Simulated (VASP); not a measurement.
# Ti3Al (P-6m2) in VASP: single point with PBE

Aim: the single point of Ti3Al with PBE.

Program: VASP 6.6.1. These are calculated values, not measurements. Logs are shortened: lines on timing, memory, paths and dates and some standing lists are left out, and cuts for length are marked.

## 1. The cell of the first run

It takes space group P-6m2 (No. 187, hexagonal). Conventional cell: a = 3.015 Å, b = 3.015 Å, c = 9.500 Å, α = 90.00°, β = 90.00°, γ = 120.00°. Within 3.9 Å of Ti (site symmetry -6m2) lie 12 Ti at 2.94 to 3.02 Å. Within 3.9 Å of Ti (site symmetry 3m) lie 9 Ti at 2.94 to 3.02 Å and 3 Al at 2.95 Å. Within 3.9 Å of Al (site symmetry -6m2) lie 6 Ti at 2.95 Å and 6 Al at 3.02 Å.

## 2. Single point, PBE, collinear spin (18.70 Å³/atom)

Contents of INCAR:

```
PREC = Accurate
ENCUT = 520
EDIFF = 1E-6
ISMEAR = 0
SIGMA = 0.15
LREAL = F
LASPH = T
NELM = 150
ALGO = Normal
ISIF = 2
LWAVE = F
LCHARG = F
ISPIN = 2
MAGMOM = 0.833 0.833 0.833 0
LORBIT = 11
NUPDOWN = 2.5
LMAXMIX = 4
GGA = PE
NBANDS = 32
```

Contents of KPOINTS:

```
regular mesh
0
Gamma
  18 18 6
```

Contents of POSCAR:

```
Ti3Al
1.0
    3.0150943746      0.0000000000      0.0000000000
   -1.5075471873      2.6111483232      0.0000000000
    0.0000000000      0.0000000000      9.5004881462
Ti Al
3 1
Direct
    0.6666666667      0.3333333333      0.0000000000
    0.3333333333      0.6666666667      0.7504575668
    0.3333333333      0.6666666667      0.2495424332
    0.6666666667      0.3333333333      0.5000000000
```

Potentials or basis: VASP PAW PBE potentials, release 64 (Ti_sv, Al).

The run is started by

```console
$ cat potpaw_PBE.64/Ti_sv/POTCAR potpaw_PBE.64/Al/POTCAR > POTCAR
$ mpirun -np 1 vasp_std > vasp.out
```

OUTCAR:

```text
PREC = Accurate
   ENCUT = 520
   EDIFF = 1E-6
   ISMEAR = 0
   LREAL = F
   LASPH = T
   NELM = 150
   ISIF = 2
   ISPIN = 2
   LORBIT = 11
   NUPDOWN = 2.5
   GGA = PE

 ion  position               nearest neighbor table
   1  0.667  0.333  0.000-
   2  0.333  0.667  0.750-   4 2.95   4 2.95   4 2.95
   3  0.333  0.667  0.250-   4 2.95   4 2.95   4 2.95
   4  0.667  0.333  0.500-   2 2.95   3 2.95   2 2.95   3 2.95   2 2.95   3 2.95

  LATTYP: Found a hexagonal cell.
 ALAT       =     3.0150943746
 C/A-ratio  =     3.1509753811

  Lattice vectors:

 A1 = (   3.0150943746,   0.0000000000,   0.0000000000)
 A2 = (  -1.5075471873,   2.6111483232,   0.0000000000)
 A3 = (   0.0000000000,   0.0000000000,   9.5004881462)

Analysis of symmetry for initial positions (statically):
=====================================================================
 Subroutine PRICEL returns:
 Original cell was already a primitive cell.

 Routine SETGRP: Setting up the symmetry group for a
 hexagonal supercell.

 Subroutine GETGRP returns: Found 12 space group operations
 (whereof 12 operations were pure point group operations)
 out of a pool of 24 trial point group operations.

The static configuration has the point symmetry D_3h.

Analysis of symmetry for dynamics (positions and initial velocities):
=====================================================================
 Subroutine PRICEL returns:
 Original cell was already a primitive cell.

 Routine SETGRP: Setting up the symmetry group for a
 hexagonal supercell.

 Subroutine GETGRP returns: Found 12 space group operations
 (whereof 12 operations were pure point group operations)
 out of a pool of 24 trial point group operations.

The dynamic configuration has the point symmetry D_3h.

Analysis of structural, dynamic, and magnetic symmetry:
=====================================================================
 Subroutine PRICEL returns:
 Original cell was already a primitive cell.

 Routine SETGRP: Setting up the symmetry group for a
 hexagonal supercell.

 Subroutine GETGRP returns: Found 12 space group operations
 (whereof 12 operations were pure point group operations)
 out of a pool of 24 trial point group operations.

The overall configuration has the point symmetry D_3h.

 Subroutine INISYM returns: Found 12 space group operations
 (whereof 12 operations are pure point group operations),
 and found     1 'primitive' translations

----------------------------------------------------------------------------------------

                                     Primitive cell

  volume of cell :      74.7960

  direct lattice vectors                    reciprocal lattice vectors
     3.015094375  0.000000000  0.000000000     0.331664577  0.191486633  0.000000000
    -1.507547187  2.611148323  0.000000000     0.000000000  0.382973265  0.000000000
     0.000000000  0.000000000  9.500488146     0.000000000  0.000000000  0.105257749

  length of vectors
     3.015094375  3.015094375  9.500488146     0.382973265  0.382973265  0.105257749

  position of ions in fractional coordinates (direct lattice)
     0.666666667  0.333333333  0.000000000
     0.333333333  0.666666667  0.750457567
     0.333333333  0.666666667  0.249542433
     0.666666667  0.333333333  0.500000000

  ion indices of the primitive-cell ions
   primitive index   ion index
                 1           1
                 2           2
                 3           3
                 4           4

----------------------------------------------------------------------------------------

 KPOINTS: regular mesh

Automatic generation of k-mesh.
 Grid dimensions read from file:
 generate k-points for:   18   18    6

 Generating k-lattice:

  Cartesian coordinates                     Fractional coordinates (reciprocal lattice)
     0.018425810  0.010638146  0.000000000     0.055555556 -0.000000000  0.000000000
     0.000000000  0.021276293  0.000000000     0.000000000  0.055555556  0.000000000
     0.000000000  0.000000000  0.017542958     0.000000000  0.000000000  0.166666667

  Length of vectors
     0.021276293  0.021276293  0.017542958

  Shift w.r.t. Gamma in fractional coordinates (k-lattice)
     0.000000000  0.000000000  0.000000000

 Subroutine IBZKPT returns following result:
 ===========================================

 Found    148 irreducible k-points:

 Following reciprocal coordinates:
            Coordinates               Weight
  0.000000  0.000000  0.000000      1.000000
  0.055556 -0.000000  0.000000      6.000000
  0.111111 -0.000000  0.000000      6.000000
  0.166667  0.000000  0.000000      6.000000
  0.222222  0.000000  0.000000      6.000000
  0.277778 -0.000000  0.000000      6.000000
[... 16 lines left out ...]
  0.333333  0.111111  0.000000     12.000000
  0.388889  0.111111  0.000000     12.000000
 [... further k-points ...]
   k-points           NKPTS =    148   k-points in BZ     NKDIM =    148   number of bands    NBANDS=     32
   number of dos      NEDOS =    301   number of ions     NIONS =      4
   total plane-waves  NPLWV =  41472
   dimension x,y,z NGX =    24 NGY =   24 NGZ =   72
   dimension x,y,z NGXF=    48 NGYF=   48 NGZF=  144
   ions per type =               3   1
   NGX,Y,Z   is equivalent  to a cutoff of  13.23, 13.23, 12.60 a.u.
   NGXF,Y,Z  is equivalent  to a cutoff of  26.47, 26.47, 25.20 a.u.
 SYSTEM =  unknown system
   PREC   = accura    normal or accurate (medium, high low for compatibility)
   ISTART =      0    job   : 0-new  1-cont  2-samecut
   ICHARG =      2    charge: 1-file 2-atom 10-const
   ISPIN  =      2    spin polarized calculation?
   LNONCOLLINEAR =      F non collinear calculations
   LSORBIT =      F    spin-orbit coupling
   LASPH  =      T    aspherical Exc in radial PAW
   ENCUT  =  520.0 eV  38.22 Ry    6.18 a.u.   5.61  5.61 17.66*2*pi/ulx,y,z
   NELM   =    150;   NELMIN=  2; NELMDL= -5     # of ELM steps
   EDIFF  = 0.1E-05   stopping-criterion for ELM
   LREAL  =      F    real-space projection
   EDIFFG = 0.1E-04   stopping-criterion for IOM
   NSW    =      0    number of steps for IOM
   IBRION =     -1    ionic relax: 0-MD 1-quasi-New 2-CG
   NFREE  =      0    steps in history (QN), initial steepest desc. (CG)
   ISIF   =      2    stress and relaxation
   ISYM   =      2    0-nonsym 1-usesym 2-fastsym
   POTIM  = 0.5000    time-step for ionic-motion
   TEBEG  =    0.0;   TEEND  =   0.0 temperature during run
   PSTRESS=    0.0 pullay stress
   NELECT =      39.0000    total number of electrons
   NUPDOWN=       2.5000    fix difference up-down
   EMIN   =  10.00;   EMAX   =-10.00  energy-range for DOS
   EFERMI =   0.00;   METHOD = LEGACY
   ISMEAR =     0;   SIGMA  =   0.15  broadening in eV -4-tet -1-fermi 0-gaus
   EFERMI_NEDOS =   21; number of points for ismear=-14 and -15
   IALGO  =     38    algorithm
   IMIX   =      4    mixing-type and parameters
     AMIX     =   0.40;   BMIX     =  1.00
     AMIX_MAG =   1.60;   BMIX_MAG =  1.00
  volume/ion in A,a.u.               =      18.70       126.19
  Fermi-wavevector in a.u.,A,eV,Ry     =   1.317661  2.490018 23.622838  1.736230
  Thomas-Fermi vector in A             =   2.447686
   LORBIT       =     11    0 simple, 1 ext, 2 COOP (PROOUT), +10 PAW based schemes
   GGA     = PE    functional components
   LHFCALC =     F    Hartree Fock is set to
   AEXX    =    0.0000 exact exchange contribution
   IVDW    =     0    specifies the selected vdW correction
   LEPSILON=     F    determine dielectric tensor
   LRPA    =     F    only Hartree local field effects (RPA)
 spin polarized calculation
 Gauss-broadening in eV      SIGMA  =   0.15
  energy-cutoff  :      520.00
  volume of cell :       74.80
 maximum number of plane-waves:      2052
 NGX is ok and might be reduce to    24

 number of electron      38.9999993 magnetization       2.5000001

 Free energy of the ion-electron system (eV)
  ---------------------------------------------------
  ext. energy  EPLUGINS =         0.00000000
  ---------------------------------------------------
  free energy    TOTEN  =       -27.30889124 eV

  energy without entropy =      -27.24059974  energy(sigma->0) =      -27.27474549

 E-fermi :   6.9668     XC(G=0): -10.7887

 val. band max:        7.4181473332   @ k =   0.1667   0.0000   0.0000
 cond. band min:       6.9669901150   @ k =   0.2222   0.2222   0.3333
 fundamental gap:     -0.4511572181
 Fermi energy:         7.4185498096

 spin component 1

 k-point     1 :       0.0000    0.0000    0.0000
  band No.  band energies     occupation
      1     -49.9364      1.00000
      2     -49.9275      1.00000
      3     -49.7760      1.00000
      4     -26.3289      1.00000
      5     -26.1971      1.00000
      6     -25.9679      1.00000
[... 23 lines left out ...]
     30       9.8378      0.00000
     31       9.8378      0.00000

 k-point     2 :       0.0556   -0.0000    0.0000
  band No.  band energies     occupation
      1     -49.9346      1.00000
      2     -49.9259      1.00000
      3     -49.7747      1.00000
      4     -26.3251      1.00000
      5     -26.1967      1.00000
      6     -25.9788      1.00000
[... 23 lines left out ...]
     30       9.8494      0.00000
     31       9.9663      0.00000

 k-point     3 :       0.1111   -0.0000    0.0000
  band No.  band energies     occupation
      1     -49.9295      1.00000
      2     -49.9215      1.00000
      3     -49.7710      1.00000
      4     -26.3143      1.00000
      5     -26.1959      1.00000
      6     -26.0129      1.00000
[... 703 lines left out ...]
     30      10.2528      0.00000
     31      10.6240      0.00000

 k-point    24 :       0.3889    0.1111    0.0000
  band No.  band energies     occupation
      1     -49.8768      1.00000
      2     -49.8757      1.00000
      3     -49.7326      1.00000
      4     -26.3314      1.00000
      5     -26.3090      1.00000
      6     -26.2498      1.00000
[... 23 lines left out ...]
     30      10.4984      0.00000
     31      10.9939      0.00000

 [... further k-points ...]

 spin component 2

 k-point     1 :       0.0000    0.0000    0.0000
  band No.  band energies     occupation
      1     -49.5051      1.00000
      2     -49.3040      1.00000
      3     -49.2972      1.00000
      4     -25.8665      1.00000
      5     -25.5837      1.00000
      6     -25.5460      1.00000
[... 23 lines left out ...]
     30      10.3155      0.00000
     31      10.3155      0.00000

 k-point     2 :       0.0556   -0.0000    0.0000
  band No.  band energies     occupation
      1     -49.5034      1.00000
      2     -49.3025      1.00000
      3     -49.2959      1.00000
      4     -25.8630      1.00000
      5     -25.5936      1.00000
      6     -25.5488      1.00000
[... 23 lines left out ...]
     30      10.3269      0.00000
     31      10.4417      0.00000

 k-point     3 :       0.1111   -0.0000    0.0000
  band No.  band energies     occupation
      1     -49.4985      1.00000
      2     -49.2981      1.00000
      3     -49.2920      1.00000
      4     -25.8527      1.00000
      5     -25.6235      1.00000
      6     -25.5567      1.00000
[... 703 lines left out ...]
     30      10.8931      0.00000
     31      11.1108      0.00000

 k-point    24 :       0.3889    0.1111    0.0000
  band No.  band energies     occupation
      1     -49.4476      1.00000
      2     -49.2528      1.00000
      3     -49.2521      1.00000
      4     -25.9097      1.00000
      5     -25.7880      1.00000
      6     -25.6768      1.00000
[... 23 lines left out ...]
     30      11.1314      0.00000
     31      11.4706      0.00000

 [... further k-points ...]

 [bands above 31 left out]

------------------------ aborting loop because EDIFF is reached ----------------------------------------

  FORCE on cell =-STRESS in cart. coord.  units (eV):
  Direction    XX          YY          ZZ          XY          YZ          ZX
  --------------------------------------------------------------------------------------
  -------------------------------------------------------------------------------------
  Total       -3.3836096     -3.3836096     -2.5771250     -0.0000000      0.0000000     -0.0000000
  in kB      -72.4790438    -72.4790438    -55.2036382     -0.0000000      0.0000000     -0.0000000
  external PRESSURE =     -66.7205753 kB  Pullay stress =       0.0000000 kB

 VOLUME and BASIS-vectors are now :
 -----------------------------------------------------------------------------
  energy-cutoff  :      520.00
  volume of cell :       74.80
      direct lattice vectors                 reciprocal lattice vectors
     3.015094375  0.000000000  0.000000000     0.331664577  0.191486633  0.000000000
    -1.507547187  2.611148323  0.000000000     0.000000000  0.382973265  0.000000000
     0.000000000  0.000000000  9.500488146     0.000000000  0.000000000  0.105257749

 POSITION                                       TOTAL-FORCE (eV/Angst)
 -----------------------------------------------------------------------------------
      1.50755      0.87038      0.00000         0.000000     -0.000000      0.000000
     -0.00000      1.74077      7.12971        -0.000000      0.000000     -0.136871
     -0.00000      1.74077      2.37077        -0.000000     -0.000000      0.136871
      1.50755      0.87038      4.75024        -0.000000     -0.000000      0.000000
 -----------------------------------------------------------------------------------
    total drift:                                0.000000     -0.000000      0.000000

  FREE ENERGIE OF THE ION-ELECTRON SYSTEM (eV)
  ---------------------------------------------------
  free  energy   TOTEN  =       -27.3088912444 eV

  energy  without entropy=      -27.2405997359  energy(sigma->0) =      -27.27474549

 total charge

# of ion       s       p       d       tot
------------------------------------------
    1        2.234   6.109   1.831  10.174
    2        2.216   6.105   1.838  10.159
    3        2.216   6.105   1.838  10.159
    4        0.431   0.336   0.000   0.767
--------------------------------------------------
tot          7.097  18.656   5.506  31.260

 magnetization (x)

# of ion       s       p       d       tot
------------------------------------------
    1       -0.000   0.031   0.287   0.317
    2        0.008   0.036   0.637   0.681
    3        0.008   0.036   0.637   0.681
    4       -0.002   0.015   0.000   0.012
--------------------------------------------------
tot          0.015   0.117   1.560   1.691
```

It took 19 min on 1 thread of Oxide Virtual Turin-like, shared host; peak memory 0.54 GiB.

Results:

```yaml
Free_energy: -27.3089 eV
Pressure: -6.7 GPa
Largest_force: 0.137 eV/Å
Net_moment: 2.50 μB per cell
Site_moments: Ti +0.32, +0.68 (each value once); Al +0.01 μB
Valence_electrons_inside_the_program's_atomic_spheres: Ti 10.17, 10.16 (each value once); Al 0.77
```

Forces in eV/Å, atoms in the order of the input:
```
Ti   0.000  0.000  0.000
Ti   0.000  0.000 -0.137
Ti   0.000  0.000  0.137
Al   0.000  0.000  0.000
```

Stress tensor (GPa, compression positive):
```
-7.25  0.00  0.00
 0.00 -7.25  0.00
 0.00  0.00 -5.52
```

Caveat: the cell stands under tension; the total moment is fixed, so each spin has its own Fermi level and the state may be an excited one.
